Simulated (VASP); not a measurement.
# KCr (Pm-3m) in VASP: single point with PBE

Aim: the single point of KCr with PBE.

Program: VASP 6.6.1. These are calculated values, not measurements. Logs are shortened: lines on timing, memory, paths and dates and some standing lists are left out, and cuts for length are marked.

### Step 1. The cell of the first run

It takes space group Pm-3m (No. 221, cubic). The conventional cell has a = 3.667 Å, b = 3.667 Å, c = 3.667 Å, α = 90.00°, β = 90.00°, γ = 90.00°. Within 4.2 Å of Cr (site symmetry m-3m) lie 8 K at 3.18 Å and 6 Cr at 3.67 Å. Within 4.2 Å of K (site symmetry m-3m) lie 8 Cr at 3.18 Å and 6 K at 3.67 Å.

### Step 2. Single point, PBE

Input file POSCAR:

```
KCr
1.0
    3.6669010000      0.0000000000      0.0000000000
    0.0000000000      3.6669010000      0.0000000000
    0.0000000000      0.0000000000      3.6669010000
Cr K
1 1
Direct
    0.0000000000      0.0000000000      0.0000000000
    0.5000000000      0.5000000000      0.5000000000
```

Input file INCAR.step1:

```
PREC = Accurate ; ENCUT = 400
EDIFF = 1E-6 ; ISMEAR = -1
SIGMA = 0.1 ; LREAL = False
LASPH = True ; NELM = 120
ALGO = Normal ; ISIF = 2
LWAVE = False ; LCHARG = True
LMAXMIX = 4 ; GGA = PE
NBANDS = 18 ; GGA_COMPAT = False
NEDOS = 2001 ; LORBIT = 11
```

Input file KPOINTS.step1:

```
regular mesh
0
Gamma
  9 9 9
```

Input file INCAR.step2:

```
PREC = Accurate ; ENCUT = 400
EDIFF = 1E-6 ; ISMEAR = -5
SIGMA = 0.1 ; LREAL = False
LASPH = True ; NELM = 120
ALGO = Normal ; ISIF = 2
LWAVE = False ; LCHARG = False
LMAXMIX = 4 ; GGA = PE
LORBIT = 11 ; NBANDS = 18
NEDOS = 1001 ; ICHARG = 11
GGA_COMPAT = False
```

Input file KPOINTS.step2:

```
regular mesh
0
Gamma
  14 14 14
```

Potentials or basis: VASP PAW PBE potentials, release 64 (Cr_pv, K_sv).

Run with:

```bash
$ cat potpaw_PBE.64/Cr_pv/POTCAR potpaw_PBE.64/K_sv/POTCAR > POTCAR
$ cp INCAR.step1 INCAR
$ cp KPOINTS.step1 KPOINTS
$ mpirun -np 1 vasp_std > vasp.out
$ cp INCAR.step2 INCAR
$ cp KPOINTS.step2 KPOINTS
$ mpirun -np 1 vasp_std > vasp.out
```

OUTCAR:

```text
PREC = Accurate
   ENCUT = 400
   EDIFF = 1E-6
   ISMEAR = -5
   LREAL = False
   LASPH = True
   NELM = 120
   ISIF = 2
   GGA = PE
   LORBIT = 11
   ICHARG = 11

 ion  position               nearest neighbor table
   1  0.000  0.000  0.000-   2 3.18   2 3.18   2 3.18   2 3.18   2 3.18   2 3.18   2 3.18   2 3.18

   2  0.500  0.500  0.500-   1 3.18   1 3.18   1 3.18   1 3.18   1 3.18   1 3.18   1 3.18   1 3.18

  LATTYP: Found a simple cubic cell.
 ALAT       =     3.6669010000

  Lattice vectors:

 A1 = (   3.6669010000,   0.0000000000,   0.0000000000)
 A2 = (   0.0000000000,   3.6669010000,   0.0000000000)
 A3 = (   0.0000000000,   0.0000000000,   3.6669010000)

Analysis of symmetry for initial positions (statically):
=====================================================================
 Subroutine PRICEL returns:
 Original cell was already a primitive cell.

 Routine SETGRP: Setting up the symmetry group for a
 simple cubic supercell.

 Subroutine GETGRP returns: Found 48 space group operations
 (whereof 48 operations were pure point group operations)
 out of a pool of 48 trial point group operations.

The static configuration has the point symmetry O_h .

Analysis of symmetry for dynamics (positions and initial velocities):
=====================================================================
 Subroutine PRICEL returns:
 Original cell was already a primitive cell.

 Routine SETGRP: Setting up the symmetry group for a
 simple cubic supercell.

 Subroutine GETGRP returns: Found 48 space group operations
 (whereof 48 operations were pure point group operations)
 out of a pool of 48 trial point group operations.

The dynamic configuration has the point symmetry O_h .

 Subroutine INISYM returns: Found 48 space group operations
 (whereof 48 operations are pure point group operations),
 and found     1 'primitive' translations

----------------------------------------------------------------------------------------

                                     Primitive cell

  volume of cell :      49.3057

  direct lattice vectors                    reciprocal lattice vectors
     3.666901000  0.000000000  0.000000000     0.272709844  0.000000000  0.000000000
     0.000000000  3.666901000  0.000000000     0.000000000  0.272709844  0.000000000
     0.000000000  0.000000000  3.666901000     0.000000000  0.000000000  0.272709844

  length of vectors
     3.666901000  3.666901000  3.666901000     0.272709844  0.272709844  0.272709844

  position of ions in fractional coordinates (direct lattice)
     0.000000000  0.000000000  0.000000000
     0.500000000  0.500000000  0.500000000

  ion indices of the primitive-cell ions
   primitive index   ion index
                 1           1
                 2           2

----------------------------------------------------------------------------------------

 KPOINTS: regular mesh

Automatic generation of k-mesh.
 Grid dimensions read from file:
 generate k-points for:   14   14   14

 Generating k-lattice:

  Cartesian coordinates                     Fractional coordinates (reciprocal lattice)
     0.019479275  0.000000000  0.000000000     0.071428571  0.000000000  0.000000000
     0.000000000  0.019479275  0.000000000     0.000000000  0.071428571  0.000000000
     0.000000000  0.000000000  0.019479275     0.000000000  0.000000000  0.071428571

  Length of vectors
     0.019479275  0.019479275  0.019479275

  Shift w.r.t. Gamma in fractional coordinates (k-lattice)
     0.000000000  0.000000000  0.000000000

 TETIRR: Found   1360 inequivalent tetrahedra from    16464

 Subroutine IBZKPT returns following result:
 ===========================================

 Found    120 irreducible k-points:

 Following reciprocal coordinates:
            Coordinates               Weight
  0.000000  0.000000  0.000000      1.000000
  0.071429  0.000000  0.000000      6.000000
  0.142857  0.000000  0.000000      6.000000
  0.214286  0.000000  0.000000      6.000000
  0.285714  0.000000  0.000000      6.000000
  0.357143  0.000000  0.000000      6.000000
[... 16 lines left out ...]
  0.285714  0.214286  0.000000     24.000000
  0.357143  0.214286  0.000000     24.000000
 [... further k-points ...]
   k-points           NKPTS =    120   k-points in BZ     NKDIM =    120   number of bands    NBANDS=     18
   number of dos      NEDOS =   1001   number of ions     NIONS =      2
   total plane-waves  NPLWV =  13824
   dimension x,y,z NGX =    24 NGY =   24 NGZ =   24
   dimension x,y,z NGXF=    48 NGYF=   48 NGZF=   48
   ions per type =               1   1
   NGX,Y,Z   is equivalent  to a cutoff of  10.88, 10.88, 10.88 a.u.
   NGXF,Y,Z  is equivalent  to a cutoff of  21.76, 21.76, 21.76 a.u.
 SYSTEM =  unknown system
   PREC   = accura    normal or accurate (medium, high low for compatibility)
   ISTART =      0    job   : 0-new  1-cont  2-samecut
   ICHARG =     11    charge: 1-file 2-atom 10-const
   ISPIN  =      1    spin polarized calculation?
   LNONCOLLINEAR =      F non collinear calculations
   LSORBIT =      F    spin-orbit coupling
   LASPH  =      T    aspherical Exc in radial PAW
   ENCUT  =  400.0 eV  29.40 Ry    5.42 a.u.   5.98  5.98  5.98*2*pi/ulx,y,z
   NELM   =    120;   NELMIN=  2; NELMDL=  0     # of ELM steps
   EDIFF  = 0.1E-05   stopping-criterion for ELM
   LREAL  =      F    real-space projection
   EDIFFG = 0.1E-04   stopping-criterion for IOM
   NSW    =      0    number of steps for IOM
   IBRION =     -1    ionic relax: 0-MD 1-quasi-New 2-CG
   NFREE  =      0    steps in history (QN), initial steepest desc. (CG)
   ISIF   =      2    stress and relaxation
   ISYM   =      2    0-nonsym 1-usesym 2-fastsym
   POTIM  = 0.5000    time-step for ionic-motion
   TEBEG  =    0.0;   TEEND  =   0.0 temperature during run
   PSTRESS=    0.0 pullay stress
   NELECT =      21.0000    total number of electrons
   NUPDOWN=      -1.0000    fix difference up-down
   EMIN   =  10.00;   EMAX   =-10.00  energy-range for DOS
   EFERMI =   0.00;   METHOD = LEGACY
   ISMEAR =    -5;   SIGMA  =   0.10  broadening in eV -4-tet -1-fermi 0-gaus
   EFERMI_NEDOS =   21; number of points for ismear=-14 and -15
   IALGO  =     38    algorithm
   IMIX   =      4    mixing-type and parameters
     AMIX     =   0.40;   BMIX     =  1.00
     AMIX_MAG =   1.60;   BMIX_MAG =  1.00
  volume/ion in A,a.u.               =      24.65       166.37
  Fermi-wavevector in a.u.,A,eV,Ry     =   1.231730  2.327632 20.642188  1.517158
  Thomas-Fermi vector in A             =   2.366528
   LORBIT       =     11    0 simple, 1 ext, 2 COOP (PROOUT), +10 PAW based schemes
   GGA     = PE    functional components
   LHFCALC =     F    Hartree Fock is set to
   AEXX    =    0.0000 exact exchange contribution
   IVDW    =     0    specifies the selected vdW correction
   LEPSILON=     F    determine dielectric tensor
   LRPA    =     F    only Hartree local field effects (RPA)
 non-spin polarized calculation
 Fermi weights with tetrahedron method with Bloechl corrections
  energy-cutoff  :      400.00
  volume of cell :       49.31
 maximum number of plane-waves:       916
 NGX is ok and might be reduce to    24

 number of electron      21.0000030 magnetization

 Free energy of the ion-electron system (eV)
  ---------------------------------------------------
  ext. energy  EPLUGINS =         0.00000000
  ---------------------------------------------------
  free energy    TOTEN  =        -4.97588436 eV

  energy without entropy =       -4.97588436  energy(sigma->0) =       -4.97588436

 E-fermi :   2.9821     XC(G=0):  -9.4041

 val. band max:        2.9859018651   @ k =   0.4286   0.3571   0.0000
 cond. band min:       2.9592662441   @ k =   0.4286   0.2857   0.2143
 fundamental gap:     -0.0266356210
 Fermi energy:         2.9821113252

 k-point     1 :       0.0000    0.0000    0.0000
  band No.  band energies     occupation
      1     -39.7142      2.00000
      2     -39.7142      2.00000
      3     -39.7142      2.00000
      4     -27.0944      2.00000
      5     -10.5000      2.00000
      6     -10.5000      2.00000
[... 10 lines left out ...]
     17      10.4568      0.00000
     18      10.5276      0.00000

 k-point     2 :       0.0714    0.0000    0.0000
  band No.  band energies     occupation
      1     -39.7149      2.00000
      2     -39.7144      2.00000
      3     -39.7144      2.00000
      4     -27.0925      2.00000
      5     -10.5261      2.00000
      6     -10.4982      2.00000
[... 10 lines left out ...]
     17      10.2478      0.00000
     18      10.4148      0.00000

 k-point     3 :       0.1429    0.0000    0.0000
  band No.  band energies     occupation
      1     -39.7160      2.00000
      2     -39.7141      2.00000
      3     -39.7141      2.00000
      4     -27.0871      2.00000
      5     -10.5980      2.00000
      6     -10.4933      2.00000
[... 10 lines left out ...]
     17       9.8179      0.00000
     18      10.4388      0.00000

 k-point     4 :       0.2143    0.0000    0.0000
  band No.  band energies     occupation
      1     -39.7177      2.00000
      2     -39.7139      2.00000
      3     -39.7139      2.00000
      4     -27.0794      2.00000
      5     -10.6994      2.00000
      6     -10.4860      2.00000
[... 375 lines left out ...]
      4     -27.0654      2.00000
      5     -10.6934      2.00000
      6     -10.6519      2.00000
[... 10 lines left out ...]
     17       9.3690      0.00000
     18      11.0343      0.00000

 k-point    23 :       0.2857    0.2143    0.0000
  band No.  band energies     occupation
      1     -39.7194      2.00000
      2     -39.7173      2.00000
      3     -39.7133      2.00000
      4     -27.0573      2.00000
      5     -10.7788      2.00000
      6     -10.6539      2.00000
[... 10 lines left out ...]
     17       9.3115      0.00000
     18      10.9723      0.00000

 k-point    24 :       0.3571    0.2143    0.0000
  band No.  band energies     occupation
      1     -39.7212      2.00000
      2     -39.7171      2.00000
      3     -39.7132      2.00000
      4     -27.0500      2.00000
      5     -10.8667      2.00000
      6     -10.6423      2.00000
[... 10 lines left out ...]
     17       9.2328      0.00000
     18      11.0590      0.00000

 [... further k-points ...]
[... 5 lines left out ...]
  --------------------------------------------------------------------------------------
  -------------------------------------------------------------------------------------
  Total       -0.4481486     -0.4481486     -0.4481486      0.0000000      0.0000000      0.0000000
  in kB      -14.5624723    -14.5624723    -14.5624723      0.0000000      0.0000000      0.0000000
  external PRESSURE =     -14.5624723 kB  Pullay stress =       0.0000000 kB

 VOLUME and BASIS-vectors are now :
 -----------------------------------------------------------------------------
  energy-cutoff  :      400.00
  volume of cell :       49.31
      direct lattice vectors                 reciprocal lattice vectors
     3.666901000  0.000000000  0.000000000     0.272709844  0.000000000  0.000000000
     0.000000000  3.666901000  0.000000000     0.000000000  0.272709844  0.000000000
     0.000000000  0.000000000  3.666901000     0.000000000  0.000000000  0.272709844

 POSITION                                       TOTAL-FORCE (eV/Angst)
 -----------------------------------------------------------------------------------
      0.00000      0.00000      0.00000         0.000000      0.000000      0.000000
      1.83345      1.83345      1.83345         0.000000      0.000000      0.000000
 -----------------------------------------------------------------------------------
    total drift:                                0.000000      0.000000     -0.000000

  FREE ENERGIE OF THE ION-ELECTRON SYSTEM (eV)
  ---------------------------------------------------
  free  energy   TOTEN  =        -4.9758843593 eV

  energy  without entropy=       -4.9758843593  energy(sigma->0) =       -4.97588436

 total charge

# of ion       s       p       d       tot
------------------------------------------
    1        0.346   6.041   4.087  10.474
    2        2.004   5.557   0.089   7.649
--------------------------------------------------
tot          2.350  11.597   4.176  18.123
```

It took 71 s on 1 thread of AMD EPYC 7R13, shared host; peak memory 0.19 GiB.

What came out:

| Item | Value |
| --- | --- |
| Valence electrons inside the program's atomic spheres | Cr 10.47; K 7.65 |

Caveat: the run has no spin polarisation.
